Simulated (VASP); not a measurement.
## Li2S: single point with PBEsol

Li2S:

```
S Li
1.0
     0.00000    2.78643    2.78643
     2.78643    0.00000    2.78643
     2.78643    2.78643    0.00000
S Li
1 2
Direct
  0.00000 0.00000 0.00000
  0.75000 0.75000 0.75000
  0.25000 0.25000 0.25000
```

```
Program                : VASP 6.6.1
Task                   : single point
Functional             : PBEsol
Potentials or basis    : VASP PAW PBE potentials, release 64 (S, Li_sv)
Cutoff                 : 750 eV
k mesh                 : 8 × 8 × 8
Occupations            : fermi-dirac, width 0.05 eV
Spin                   : no spin polarisation
Dipole correction      : no
Further INCAR settings : ALGO = Normal; EDIFF = 1e-06; NBANDS = 13
```

```json
{
 "Pressure": "2.0 GPa",
 "Band gap on the k mesh": "3.17 eV, indirect (least direct gap 4.44 eV)"
}
```

Levels at points of the mesh, in eV from the valence-band top:
```csv
k point,band 3,band 4,band 5,band 6,band 7,band 8,band 9,band 10
"(0.00, 0.00, 0.00)",-11.21,0.00,0.00,0.00,4.44,6.17,6.17,6.17
"(0.50, 0.00, 0.00)",-10.71,-3.15,-0.56,-0.56,6.31,6.50,6.50,8.56
"(0.50, 0.50, 0.00)",-10.57,-2.34,-1.58,-1.58,3.17,7.20,11.45,11.45
```

It took 20 s on 1 thread of Intel(R) Xeon(R) Platinum 8259CL CPU @ 2.50GHz (Skylake/Cascade Lake) (shared host), peak memory 0.2 GiB.

Caveat: the PAW data sets were made with another functional, which shifts forces and pressure a little. As with any semilocal functional, this PBEsol gap is likely too small.
